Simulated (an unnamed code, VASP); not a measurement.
# BaTiO3 in VASP and in the unnamed code

```
Ba Ti O
1.0
     2.96452    1.71156    2.42536
    -2.96452    1.71156    2.42536
     0.00000   -3.42313    2.42536
Ba Ti O
1 1 3
Direct
  0.00929 0.00929 0.00929
  0.52417 0.52417 0.52417
  0.48632 0.96501 0.48632
  0.48632 0.48632 0.96501
  0.96501 0.48632 0.48632
```

Change from the starting cell: equal strain along all axes, cell held, atoms relaxed: +4.5 %.

Alike in both runs: functional r2SCAN; k mesh 6 × 6 × 6; occupations gaussian, width 0.02 eV; no spin polarisation; Hubbard terms Ti d U = 4.0 eV.

The unnamed code relaxed the structure, and its values are those at the end. VASP's run is a single point on that final structure, the one shown.

|  | VASP | unnamed code |
| --- | --- | --- |
| version | VASP 6.6.1 | unnamed code |
| potentials or method | VASP PAW PBE potentials, release 64 (Ba_sv, Ti_sv, O) | scalar-relativistic, plane waves, PAW |
| plane-wave cutoff (eV) | 520 | 500 |
| valence electrons in the cell | 40 | 40 |

The unnamed code gave:

```
gap on the k mesh at the Fermi level (eV) : 3.52
least direct gap on the mesh (eV)         : 4.10
pressure (GPa)                            : -10.2
rms of the force components (eV/Å)        : 0.000
```

Question: What did VASP give for the same quantities?

Answer: gap on the k mesh at the Fermi level (eV): 3.56; least direct gap on the mesh (eV): 4.14; pressure (GPa): -7.2; rms of the force components (eV/Å): 0.367.

VASP's potentials were made for PBE, not for r2SCAN. The programs project onto different local orbitals, so the same U acts differently, and such runs can settle in different states. The unnamed code's warnings: stress scf threshold loose.

Neither program's run includes spin-orbit coupling.

Time and hardware:

|  | VASP | unnamed code |
| --- | --- | --- |
| wall time | not given | 93 s |
| run on | 1 core | 1 thread |
| processor | Intel Xeon Platinum 8259CL (Skylake/Cascade Lake) | Arm Neoverse V2 |
| launch command | `mpirun -np 1 vasp_std > vasp.out` | `dft run input.yaml --threads 1 --pin off --max-ram 2560MiB --backend cpu --events-out ev --progress --plain --runs-dir out` |

Each run was timed once on a host shared with other jobs, which can slow it. The unnamed code's time covers its whole relaxation, of 6 steps. The unnamed code was a development build. These times show the scale of the cost.
